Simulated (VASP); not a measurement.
# LiTi8O16 (a cell with a defect) in VASP: single point with PBE

Aim: the single point of LiTi8O16 (a cell with a defect) with PBE.

Program: VASP 6.6.1. These are calculated values, not measurements. Logs are shortened: lines on timing, memory, paths and dates and some standing lists are left out, and cuts for length are marked.

### 1 The cell of the first run

The cell holds a defect, 25 atoms: a = 7.597 Å, b = 7.597 Å, c = 5.545 Å, α = 110.03°, β = 110.03°, γ = 90.00°.

### 2 Single point, PBE

File INCAR:

```
SYSTEM = LiTi8O16
PREC     = Accurate       ! precision mode
ENCUT    = 520            ! plane-wave cutoff, eV
EDIFF    = 1E-6           ! SCF threshold, eV
ISMEAR   = -1             ! smearing method
SIGMA    = 0.01           ! smearing width, eV
LREAL    = Auto         
LASPH    = .True.         ! aspherical terms in the spheres
NELM     = 80             ! most SCF steps
ALGO     = Normal         ! electronic algorithm
ISIF     = 2              ! what is computed and relaxed
LWAVE    = .False.        ! write WAVECAR
LCHARG   = .True.         ! write CHGCAR
GGA      = PE             ! functional
LELF     = .True.         ! ELF
LVHAR    = .True.       
NELECT   = 194.0        
NBANDS   = 116            ! bands
```

File KPOINTS:

```
Automatic mesh
0
Gamma
  1 1 1
  0 0 0
```

File POSCAR:

```
LiTi8O16
1.0
    0.0000000000     -7.5970067500      0.0000000000
    7.5970067500      0.0000000000      0.0000000000
   -1.8992516900      1.8992516900      4.8515712600
Ti O Li
8 16 1
Direct
    0.0027662066      0.0141241009     -0.0037820737
    0.3755966674      0.1046341597      0.4714085144
   -0.0044805609      0.5193133663      0.0128393456
    0.3682850296      0.6097477610      0.4883591053
    0.4980797225      0.0125028207     -0.0178944089
    0.8580494619      0.1024106704      0.4735610129
    0.5130894296      0.5215776411      0.0108742090
    0.8729705728      0.6112786900      0.5023553957
    0.4598468319      0.2264209500      0.8929424650
    0.0987705707      0.1114160774      0.3994050373
    0.2725735648     -0.0097062949      0.0722817374
    0.3701875661      0.3984535670      0.5848000262
    0.4946804836      0.7254413684      0.9044830561
    0.0985029986      0.6333361419      0.4122660253
    0.2723162079      0.5128209304      0.0851909573
    0.3974435552      0.8970067549      0.5769421596
    1.0013896619      0.2253760036      0.8997691193
    0.5986706665      0.1359748817      0.4001155288
    0.7692831466      0.0133346278      0.0747506283
    0.9105191953      0.3974591009      0.5917064485
    0.9737675999      0.7269725052      0.9076090536
    0.6018073814      0.6106648172      0.4096512024
    0.7724306567      0.4878718731      0.0843005241
    0.8763435323      0.8985277959      0.5800125051
    0.1861908731      0.3108236438      0.7440321509
```

Potentials or basis: VASP PAW PBE potentials, release 64 (Ti_sv, O, Li_sv).

Launch:

```console
> cat potpaw_PBE.64/Ti_sv/POTCAR potpaw_PBE.64/O/POTCAR potpaw_PBE.64/Li_sv/POTCAR > POTCAR
> mpirun -np 1 vasp_gam > vasp.out
```

OUTCAR:

```text
SYSTEM = LiTi8O16
   PREC = Accurate
   ENCUT = 520
   EDIFF = 1E-6
   ISMEAR = -1
   LREAL = Auto
   LASPH = .True.
   NELM = 80
   ISIF = 2
   GGA = PE
   NELECT = 194.0

 ion  position               nearest neighbor table
   1  0.003  0.014  0.996-  17 1.86  10 1.96  19 1.97  11 1.97  24 2.03  21 2.06
   2  0.376  0.105  0.471-  16 1.85  18 1.90  11 1.94  10 2.01   9 2.06  12 2.11  25 2.58
   3  0.996  0.519  0.013-  21 1.85  23 1.90  14 1.94  15 2.01  20 2.05  17 2.11  25 2.59
   4  0.368  0.610  0.488-  12 1.86  15 1.96  14 1.97  22 1.97  13 2.03  16 2.06
   5  0.498  0.013  0.982-   9 1.85  19 1.94  11 1.96  16 1.97  18 2.03  13 2.07
   6  0.858  0.102  0.474-  24 1.83  18 1.91  19 1.94  10 2.01  17 2.09  20 2.10  25 2.60
   7  0.513  0.522  0.011-  13 1.83  23 1.91  22 1.94  15 2.01  12 2.09   9 2.11  25 2.60
   8  0.873  0.611  0.502-  20 1.85  22 1.94  14 1.96  21 1.97  23 2.03  24 2.07
   9  0.460  0.226  0.893-   5 1.85   2 2.06   7 2.11  25 2.15
  10  0.099  0.111  0.399-  25 1.88   1 1.96   2 2.01   6 2.01
  11  0.273  0.990  0.072-   2 1.94   5 1.96   1 1.97
  12  0.370  0.398  0.585-   4 1.86   7 2.09  25 2.10   2 2.11
  13  0.495  0.725  0.904-   7 1.83   4 2.03   5 2.07
  14  0.099  0.633  0.412-   3 1.94   8 1.96   4 1.97
  15  0.272  0.513  0.085-  25 1.88   4 1.96   3 2.01   7 2.01
  16  0.397  0.897  0.577-   2 1.85   5 1.97   4 2.06
  17  0.001  0.225  0.900-   1 1.86  25 2.09   6 2.09   3 2.11
  18  0.599  0.136  0.400-   2 1.90   6 1.91   5 2.03
  19  0.769  0.013  0.075-   6 1.94   5 1.94   1 1.97
  20  0.911  0.397  0.592-   8 1.85   3 2.05   6 2.10  25 2.17
  21  0.974  0.727  0.908-   3 1.85   8 1.97   1 2.06
  22  0.602  0.611  0.410-   7 1.94   8 1.94   4 1.97
  23  0.772  0.488  0.084-   3 1.90   7 1.91   8 2.03
  24  0.876  0.899  0.580-   6 1.83   1 2.03   8 2.07
  25  0.186  0.311  0.744-  15 1.88  10 1.88  17 2.09  12 2.10   9 2.15  20 2.17   2 2.58   3 2.59
                             7 2.60   6 2.60

  LATTYP: Found a base centered monoclinic cell.
 ALAT       =    10.7437899793
 B/A-ratio  =     1.0000000000
 C/A-ratio  =     0.5161543360
 COS(beta)  =    -0.4843512549

  Lattice vectors:

 A1 = (   0.0000000000,  -7.5970067500,   0.0000000000)
 A2 = (   7.5970067500,   0.0000000000,   0.0000000000)
 A3 = (  -1.8992516900,   1.8992516900,   4.8515712600)

Analysis of symmetry for initial positions (statically):
=====================================================================
 Subroutine PRICEL returns:
 Original cell was already a primitive cell.

 Routine SETGRP: Setting up the symmetry group for a
 base centered monoclinic supercell.

 Subroutine GETGRP returns: Found  1 space group operations
 (whereof  1 operations were pure point group operations)
 out of a pool of  4 trial point group operations.

The static configuration has the point symmetry C_1 .

Analysis of symmetry for dynamics (positions and initial velocities):
=====================================================================
 Subroutine PRICEL returns:
 Original cell was already a primitive cell.

 Routine SETGRP: Setting up the symmetry group for a
 base centered monoclinic supercell.

 Subroutine GETGRP returns: Found  1 space group operations
 (whereof  1 operations were pure point group operations)
 out of a pool of  4 trial point group operations.

The dynamic configuration has the point symmetry C_1 .

 Subroutine INISYM returns: Found  1 space group operations
 (whereof  1 operations are pure point group operations),
 and found     1 'primitive' translations

----------------------------------------------------------------------------------------

                                     Primitive cell

  volume of cell :     280.0061

  direct lattice vectors                    reciprocal lattice vectors
     0.000000000 -7.597006750  0.000000000     0.000000000 -0.131630790  0.051529698
     7.597006750  0.000000000  0.000000000     0.131630790  0.000000000  0.051529698
    -1.899251690  1.899251690  4.851571260     0.000000000  0.000000000  0.206118790

  length of vectors
     7.597006750  7.597006750  5.545453783     0.141357613  0.141357613  0.206118790

  position of ions in fractional coordinates (direct lattice)
     0.002766207  0.014124101  0.996217926
     0.375596667  0.104634160  0.471408514
     0.995519439  0.519313366  0.012839346
     0.368285030  0.609747761  0.488359105
     0.498079723  0.012502821  0.982105591
     0.858049462  0.102410670  0.473561013
[... 17 lines left out ...]
     0.876343532  0.898527796  0.580012505
     0.186190873  0.310823644  0.744032151

  ion indices of the primitive-cell ions
   primitive index   ion index
                 1           1
                 2           2
                 3           3
                 4           4
                 5           5
                 6           6
[... 17 lines left out ...]
                24          24
                25          25

----------------------------------------------------------------------------------------

 KPOINTS: Automatic mesh

Automatic generation of k-mesh.
 Grid dimensions read from file:
 generate k-points for:    1    1    1

 Generating k-lattice:

  Cartesian coordinates                     Fractional coordinates (reciprocal lattice)
     0.000000000 -0.131630790  0.051529698     1.000000000  0.000000000  0.000000000
     0.131630790  0.000000000  0.051529698     0.000000000  1.000000000  0.000000000
     0.000000000  0.000000000  0.206118790     0.000000000  0.000000000  1.000000000

  Length of vectors
     0.141357613  0.141357613  0.206118790

  Shift w.r.t. Gamma in fractional coordinates (k-lattice)
     0.000000000  0.000000000  0.000000000

 Subroutine IBZKPT returns following result:
 ===========================================

 Found      1 irreducible k-points:

 Following reciprocal coordinates:
            Coordinates               Weight
  0.000000  0.000000  0.000000      1.000000
   k-points           NKPTS =      1   k-points in BZ     NKDIM =      1   number of bands    NBANDS=    116
   number of dos      NEDOS =    301   number of ions     NIONS =     25
   total plane-waves  NPLWV = 151200
   dimension x,y,z NGX =    60 NGY =   60 NGZ =   42
   dimension x,y,z NGXF=   120 NGYF=  120 NGZF=   84
   ions per type =               8  16   1
   NGX,Y,Z   is equivalent  to a cutoff of  13.13, 13.13, 12.59 a.u.
   NGXF,Y,Z  is equivalent  to a cutoff of  26.26, 26.26, 25.18 a.u.
 SYSTEM =  LiTi8O16
   PREC   = accura    normal or accurate (medium, high low for compatibility)
   ISTART =      0    job   : 0-new  1-cont  2-samecut
   ICHARG =      2    charge: 1-file 2-atom 10-const
   ISPIN  =      1    spin polarized calculation?
   LNONCOLLINEAR =      F non collinear calculations
   LSORBIT =      F    spin-orbit coupling
   LASPH  =      T    aspherical Exc in radial PAW
   ENCUT  =  520.0 eV  38.22 Ry    6.18 a.u.  14.13 14.13 10.31*2*pi/ulx,y,z
   NELM   =     80;   NELMIN=  2; NELMDL= -5     # of ELM steps
   EDIFF  = 0.1E-05   stopping-criterion for ELM
   LREAL  =      T    real-space projection
   EDIFFG = 0.1E-04   stopping-criterion for IOM
   NSW    =      0    number of steps for IOM
   IBRION =     -1    ionic relax: 0-MD 1-quasi-New 2-CG
   NFREE  =      0    steps in history (QN), initial steepest desc. (CG)
   ISIF   =      2    stress and relaxation
   ISYM   =      2    0-nonsym 1-usesym 2-fastsym
   POTIM  = 0.5000    time-step for ionic-motion
   TEBEG  =    0.0;   TEEND  =   0.0 temperature during run
   PSTRESS=    0.0 pullay stress
   NELECT =     194.0000    total number of electrons
   NUPDOWN=      -1.0000    fix difference up-down
   EMIN   =  10.00;   EMAX   =-10.00  energy-range for DOS
   EFERMI =   0.00;   METHOD = LEGACY
   ISMEAR =    -1;   SIGMA  =   0.01  broadening in eV -4-tet -1-fermi 0-gaus
   EFERMI_NEDOS =   21; number of points for ismear=-14 and -15
   IALGO  =     38    algorithm
   IMIX   =      4    mixing-type and parameters
     AMIX     =   0.40;   BMIX     =  1.00
     AMIX_MAG =   1.60;   BMIX_MAG =  1.00
  volume/ion in A,a.u.               =      11.20        75.58
  Fermi-wavevector in a.u.,A,eV,Ry     =   1.448615  2.737485 28.551621  2.098485
  Thomas-Fermi vector in A             =   2.566436
   LORBIT       =      0    0 simple, 1 ext, 2 COOP (PROOUT), +10 PAW based schemes
   GGA     = PE    functional components
   LHFCALC =     F    Hartree Fock is set to
   AEXX    =    0.0000 exact exchange contribution
   IVDW    =     0    specifies the selected vdW correction
   LEPSILON=     F    determine dielectric tensor
   LRPA    =     F    only Hartree local field effects (RPA)
 non-spin polarized calculation
  energy-cutoff  :      520.00
  volume of cell :      280.01
 maximum number of plane-waves:      3769
 NGX is ok and might be reduce to    60

 number of electron     194.0000005 magnetization

 Free energy of the ion-electron system (eV)
  ---------------------------------------------------
  ext. energy  EPLUGINS =         0.00000000
  ---------------------------------------------------
  free energy    TOTEN  =      -225.20494804 eV

  energy without entropy =     -225.20494804  energy(sigma->0) =     -225.20494804

 E-fermi :   3.4862     XC(G=0): -10.6608

 val. band max:        3.2290219574   @ k =   0.0000   0.0000   0.0000
 cond. band min:       6.0203150866   @ k =   0.0000   0.0000   0.0000
 fundamental gap:      2.7912931292
 Fermi energy:         3.4861765813

 k-point     1 :       0.0000    0.0000    0.0000
  band No.  band energies     occupation
      1     -52.9461      2.00000
      2     -52.9402      2.00000
      3     -52.9267      2.00000
      4     -52.9199      2.00000
      5     -52.9033      2.00000
      6     -52.9019      2.00000
[... 101 lines left out ...]
    108       7.0759      0.00000
    109       7.1145      0.00000
 [bands above 109 left out]

------------------------ aborting loop because EDIFF is reached ----------------------------------------

  FORCE on cell =-STRESS in cart. coord.  units (eV):
  Direction    XX          YY          ZZ          XY          YZ          ZX
  --------------------------------------------------------------------------------------
  -------------------------------------------------------------------------------------
  Total      -11.6143639     -9.4522353      0.1704089     -0.3330289     -2.0579073      1.0775432
  in kB      -66.4566695    -54.0851038      0.9750694     -1.9055706    -11.7752177      6.1656351
  external PRESSURE =     -39.8555680 kB  Pullay stress =       0.0000000 kB

 VOLUME and BASIS-vectors are now :
 -----------------------------------------------------------------------------
  energy-cutoff  :      520.00
  volume of cell :      280.01
      direct lattice vectors                 reciprocal lattice vectors
     0.000000000 -7.597006750  0.000000000     0.000000000 -0.131630790  0.051529698
     7.597006750  0.000000000  0.000000000     0.131630790  0.000000000  0.051529698
    -1.899251690  1.899251690  4.851571260     0.000000000  0.000000000  0.206118790

 POSITION                                       TOTAL-FORCE (eV/Angst)
 -----------------------------------------------------------------------------------
     -1.78477      1.87105      4.83322        -0.045461      0.004371     -0.001296
     -0.10042     -1.95809      2.28707         0.051015      0.026358      0.006935
      3.92084     -7.53858      0.06229        -0.056308     -0.028420     -0.006363
      3.70474     -1.87035      2.36931         0.050584      0.010021      0.000080
     -1.77028     -1.91865      4.76476        -0.050570     -0.008041      0.009759
     -0.12140     -5.61920      2.29752         0.057477     -0.010693      0.016540
[... 17 lines left out ...]
      5.72453     -5.55600      2.81397        -0.076091      0.007969     -0.004245
      0.94822     -0.00139      3.60972        -0.005765     -0.001331      0.001325
 -----------------------------------------------------------------------------------
    total drift:                                0.002625      0.021348     -0.009546

  FREE ENERGIE OF THE ION-ELECTRON SYSTEM (eV)
  ---------------------------------------------------
  free  energy   TOTEN  =      -225.2049480436 eV

  energy  without entropy=     -225.2049480435  energy(sigma->0) =     -225.20494804
```

Run time: 95 s. Hardware: 1 thread of Intel Xeon Platinum 8259CL at 2.50GHz (Skylake/Cascade Lake), shared host; peak memory 0.37 GiB.

Results:

```
Free energy   : -225.2049 eV
Largest force : 0.082 eV/Å
```

Forces in eV/Å, atoms in the order of the input:
```
Ti  -0.045  0.004 -0.001
Ti   0.051  0.026  0.007
Ti  -0.056 -0.028 -0.006
Ti   0.051  0.010  0.000
Ti  -0.051 -0.008  0.010
Ti   0.057 -0.011  0.017
Ti  -0.065  0.004 -0.012
Ti   0.052  0.008 -0.012
O    0.066  0.006  0.009
O    0.000 -0.003  0.023
O   -0.015  0.002 -0.037
O   -0.065  0.015 -0.001
O    0.081 -0.008  0.007
O    0.018 -0.001  0.034
O    0.002 -0.001 -0.018
O   -0.063  0.002 -0.021
O    0.066 -0.013  0.001
O    0.019 -0.005  0.017
O   -0.002 -0.011 -0.041
O   -0.069 -0.012 -0.006
O    0.070 -0.003  0.017
O    0.004  0.014  0.033
O   -0.023  0.008 -0.017
O   -0.076  0.008 -0.004
Li  -0.006 -0.001  0.001
```

Levels at points of the mesh, in eV from the Fermi level:
```csv
k point,band 95,band 96,band 97,band 98,band 99,band 100
"(0.00, 0.00, 0.00)",-0.70,-0.41,-0.26,2.53,2.71,2.89
```

Caveat: the k points lie up to 1.28 Å⁻¹ apart, too coarse for converged energies, forces and pressures; the cell carries a net charge on a neutralising background, which shifts energy and pressure; the cell is charged against a uniform background, so pressure and absolute levels hang on convention; the cutoff is under 1.25 times the usual one of these potentials, so pressure, stress and relaxed cells hold a basis-set (Pulay) error.
